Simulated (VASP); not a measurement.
# BP in VASP: a series of runs, part 2 of 2

VASP 6.6.1. Earlier steps stand in the parts before.

### Step 5. Single point, r2SCAN (strain along [111] -2.0%)

POSCAR reads:

```
BP
1.0
   -0.0302442092      2.2380714775      2.2380714775
    2.2380714775     -0.0302442092      2.2380714775
    2.2380714775      2.2380714775     -0.0302442092
B P
1 1
Direct
   -0.0005990595     -0.0005990595     -0.0005990595
    0.2505990595      0.2505990595      0.2505990595
```

INCAR.step1 reads:

```
SYSTEM = BP
PREC = Accurate ; ENCUT = 520
ISMEAR = 0 ; SIGMA = 0.01
LREAL = .FALSE. ; LASPH = .TRUE.
NELM = 100 ; NBANDS = 11
GGA = PE ; ALGO = Normal
EDIFF = 1E-4 ; LWAVE = .TRUE.
LCHARG = .FALSE.
```

INCAR.step2 reads:

```
SYSTEM = BP
PREC = Accurate ; ENCUT = 520
EDIFF = 1E-7 ; ISMEAR = 0
SIGMA = 0.01 ; LREAL = .FALSE.
LASPH = .TRUE. ; NELM = 100
ALGO = Normal ; ISIF = 2
LWAVE = .FALSE. ; LCHARG = .TRUE.
METAGGA = R2SCAN ; LMIXTAU = .TRUE.
LELF = .TRUE. ; LVHAR = .TRUE.
NBANDS = 11 ; ISTART = 1
```

KPOINTS reads:

```
Automatic mesh
0
G
  10 10 10
  0 0 0
```

Potentials or basis: VASP PAW PBE potentials, release 64 (B, P).

On the command line:

```sh
$ cat potpaw_PBE.64/B/POTCAR potpaw_PBE.64/P/POTCAR > POTCAR
$ cp INCAR.step1 INCAR
$ mpirun -np 1 vasp_std > vasp.out
$ cp INCAR.step2 INCAR
$ mpirun -np 1 vasp_std > vasp.out
```

OUTCAR:

```text
SYSTEM = BP
   PREC = Accurate
   ENCUT = 520
   EDIFF = 1E-7
   ISMEAR = 0
   LREAL = .FALSE.
   LASPH = .TRUE.
   NELM = 100
   ISIF = 2
   METAGGA = R2SCAN
   ISTART = 1

 ion  position               nearest neighbor table
   1  0.999  0.999  0.999-   2 1.93   2 1.96   2 1.96   2 1.96
   2  0.251  0.251  0.251-   1 1.93   1 1.96   1 1.96   1 1.96

  LATTYP: Found a trigonal (rhomboedric) cell.
 ALAT       =     3.1652555330
 COS(alpha) =     0.4864420706

  Lattice vectors:

 A1 = (  -0.0302442092,   2.2380714775,   2.2380714775)
 A2 = (   2.2380714775,  -0.0302442092,   2.2380714775)
 A3 = (   2.2380714775,   2.2380714775,  -0.0302442092)

Analysis of symmetry for initial positions (statically):
=====================================================================
 Subroutine PRICEL returns:
 Original cell was already a primitive cell.

 Routine SETGRP: Setting up the symmetry group for a
 trigonal (rhombohedral) supercell.

 Subroutine GETGRP returns: Found  6 space group operations
 (whereof  6 operations were pure point group operations)
 out of a pool of 12 trial point group operations.

The static configuration has the point symmetry C_3v.

[... 171 lines left out ...]
      3       7.5815      2.00000
      4       7.7638      2.00000
      5      11.2003      0.00000
      6      11.2003      0.00000
      7      11.5277      0.00000
      8      16.0212      0.00000
      9      20.2200      0.00000
     10      20.3526      0.00000
     11      20.3526      0.00000
[... 309 lines left out ...]
 k-point    24 :       0.4000    0.3000    0.0000
  band No.  band energies     occupation
      1      -5.6630      2.00000
      2       1.0476      2.00000
      3       3.2377      2.00000
      4       3.9769      2.00000
      5       9.7146      0.00000
      6      11.5180      0.00000
      7      17.8466      0.00000
      8      18.0513      0.00000
      9      22.9277      0.00000
     10      23.8413      0.00000
     11      26.1087      0.00000

 [... further k-points ...]

------------------------ aborting loop because EDIFF is reached ----------------------------------------

  FORCE on cell =-STRESS in cart. coord.  units (eV):
  Direction    XX          YY          ZZ          XY          YZ          ZX
  --------------------------------------------------------------------------------------
  -------------------------------------------------------------------------------------
  Total        0.4366774      0.4366774      0.4366774      0.3948100      0.3948100      0.3948100
  in kB       30.5847336     30.5847336     30.5847336     27.6523570     27.6523570     27.6523570
  external PRESSURE =      30.5847336 kB  Pullay stress =       0.0000000 kB

 VOLUME and BASIS-vectors are now :
 -----------------------------------------------------------------------------
  energy-cutoff  :      520.00
  volume of cell :       22.88
      direct lattice vectors                 reciprocal lattice vectors
    -0.030244209  2.238071478  2.238071478    -0.218928363  0.221927381  0.221927381
     2.238071478 -0.030244209  2.238071478     0.221927381 -0.218928363  0.221927381
     2.238071478  2.238071478 -0.030244209     0.221927381  0.221927381 -0.218928363

 POSITION                                       TOTAL-FORCE (eV/Angst)
 -----------------------------------------------------------------------------------
      4.44324      4.44324      4.44324         0.000639      0.000639      0.000639
      1.11414      1.11414      1.11414        -0.000639     -0.000639     -0.000639
 -----------------------------------------------------------------------------------
    total drift:                                0.000040      0.000040      0.000040

  FREE ENERGIE OF THE ION-ELECTRON SYSTEM (eV)
  ---------------------------------------------------
  free  energy   TOTEN  =       -17.2994742316 eV

  energy  without entropy=      -17.2994742316  energy(sigma->0) =      -17.29947423
```

OUTCAR.step1:

```text
SYSTEM = BP
   PREC = Accurate
   ENCUT = 520
   ISMEAR = 0
   LREAL = .FALSE.
   LASPH = .TRUE.
[... 558 lines left out ...]
      4.44324      4.44324      4.44324        -0.009863     -0.009863     -0.009863
      1.11414      1.11414      1.11414         0.009863      0.009863      0.009863
 -----------------------------------------------------------------------------------
    total drift:                                0.000271      0.000271      0.000271

  FREE ENERGIE OF THE ION-ELECTRON SYSTEM (eV)
  ---------------------------------------------------
  free  energy   TOTEN  =       -12.9145271258 eV

  energy  without entropy=      -12.9145271258  energy(sigma->0) =      -12.91452713
```

OSZICAR.step1:

```text
N       E                     dE             d eps       ncg     rms          rms(c)
DAV:   1     0.950206188044E+01    0.95021E+01   -0.40421E+03  2560   0.661E+02
DAV:   2    -0.130280126094E+02   -0.22530E+02   -0.21415E+02  3429   0.109E+02
DAV:   3    -0.136664492853E+02   -0.63844E+00   -0.63649E+00  3205   0.160E+01
DAV:   4    -0.136689231371E+02   -0.24739E-02   -0.24736E-02  2949   0.118E+00
DAV:   5    -0.136689349189E+02   -0.11782E-04   -0.11782E-04  3207   0.808E-02    0.743E+00
DAV:   6    -0.130196834485E+02    0.64925E+00   -0.14523E+00  2915   0.528E+00    0.400E+00
DAV:   7    -0.129220297070E+02    0.97654E-01   -0.25490E-01  3177   0.251E+00    0.136E+00
DAV:   8    -0.129140036618E+02    0.80260E-02   -0.27522E-02  3058   0.957E-01    0.201E-01
DAV:   9    -0.129143267270E+02   -0.32307E-03   -0.72098E-04  3015   0.183E-01    0.130E-01
DAV:  10    -0.129145171016E+02   -0.19037E-03   -0.24513E-04  2870   0.986E-02    0.284E-02
DAV:  11    -0.129145271258E+02   -0.10024E-04   -0.10217E-05  1519   0.218E-02
   1 F= -.12914527E+02 E0= -.12914527E+02  d E =-.300442E-24
```

It took 26 s on 1 thread of Intel Xeon 6975P-C (Granite Rapids), shared host; peak memory 0.15 GiB.

What came out:

```
Free energy            : -17.2995 eV
Pressure               : 3.1 GPa
Band gap on the k mesh : 1.28 eV (least direct gap 3.44 eV)
```

Levels at points of the mesh, in eV from the valence-band top:
```csv
k point,band 1,band 2,band 3,band 4,band 5,band 6,band 7,band 8
"(0.00, 0.00, 0.00)",-16.58,-0.18,-0.18,0.00,3.44,3.44,3.76,8.26
"(0.50, 0.00, 0.00)",-13.06,-9.79,-1.99,-1.93,4.24,4.87,5.08,10.94
"(0.50, 0.50, 0.00)",-11.30,-9.36,-4.66,-4.42,1.32,1.83,13.07,13.20
"(0.50, 0.50, 0.50)",-12.82,-9.76,-2.17,-2.17,3.85,4.80,4.80,10.70
```

Caveat: the cell differs from its parent crystal (strain along [111] -2.0%); the cell stands under pressure; the PAW data sets were made with another functional, which shifts forces and pressure a little. A k mesh can miss the band edges.

### Step 6. Overview

```csv
level,cell,smearing,gap on the mesh (eV),pressure (GPa)
PBE,"a = 3.165 Å, angles 60.9°, 2 atoms, strain along [111] -2.0%",fermi-dirac 0.02 eV,1.08,4.6
PBE,"a = 3.205 Å, angles 59.7°, 2 atoms, epitaxial 111 strain -0.5%",fermi-dirac 0.02 eV,1.21,2.6
r2SCAN,"a = 3.218, b = 3.218, c = 3.240 Å, angles 59.8, 59.8, 60.5°, 2 atoms, epitaxial xy strain +1.0%",gaussian 0.01 eV,1.25,-3.1
r2SCAN,"a = 3.165 Å, angles 60.9°, 2 atoms, strain along [111] -2.0%",gaussian 0.01 eV,1.28,3.1
```

Alike in all rows: task single point; potentials or basis VASP PAW PBE potentials, release 64 (B, P); no spin polarisation; k mesh 10 × 10 × 10; cutoff (eV) 520.

Caveats: the cell stands under pressure (at least some runs); the PAW data sets were made with another functional, which shifts forces and pressure a little (at least some runs); the cell stands under tension (at least some runs).

Absolute energies hang on the potentials; compare differences alone.
